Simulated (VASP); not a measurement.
Sn3GeO4:

```
Sn Ge O
1.0
     3.81056    0.00000    0.00000
     0.00000    3.81056    0.00000
     0.00000    0.00000    9.89787
Sn Ge O
3 1 4
Direct
  0.50000 0.50000 0.12430
  0.50000 0.50000 0.60922
  0.00000 0.00000 0.88575
  0.00000 0.00000 0.39181
  0.00000 0.50000 0.00451
  0.00000 0.50000 0.48994
  0.50000 0.00000 0.00451
  0.50000 0.00000 0.48994
```

Base run:

```yaml
Program: VASP 6.6.1
Functional: PBE
Potentials_or_basis: VASP PAW PBE potentials, release 64 (Sn_d, Ge_d, O)
Cutoff: 520 eV
k_mesh: 4 × 4 × 2
Occupations: gaussian, width 0.1 eV
Spin: no spin polarisation
```

Its results: band gap on the k mesh 0.93 eV (least direct gap 1.63 eV); pressure 0.2 GPa; largest force 0.076 eV/Å.

Task: The run is repeated on the same cell with these changes: k mesh from 4 × 4 × 2 to 8 × 8 × 4; occupations from gaussian, width 0.1 eV to gaussian, width 0.02 eV. What comes out?

Result: Band gap on the k mesh 0.80 eV (least direct gap 1.63 eV); pressure 0.2 GPa; largest force 0.084 eV/Å.

Caveats: spin-orbit coupling is left out, which moves the levels of the heavy elements.

A k mesh can miss the band edges.

Time and hardware: of two timed runs behind this (PBE single point; inputs of 8 atoms), the shorter needed 53 s of wall time and the longer 8.3 min, on one MPI rank of AMD EPYC 9R45 (Zen 5) or Intel Xeon Platinum 8259CL (Skylake/Cascade Lake). Launch command: `mpirun -np 1 vasp_std > vasp.out`. The hosts were shared with other jobs, which can slow a run.
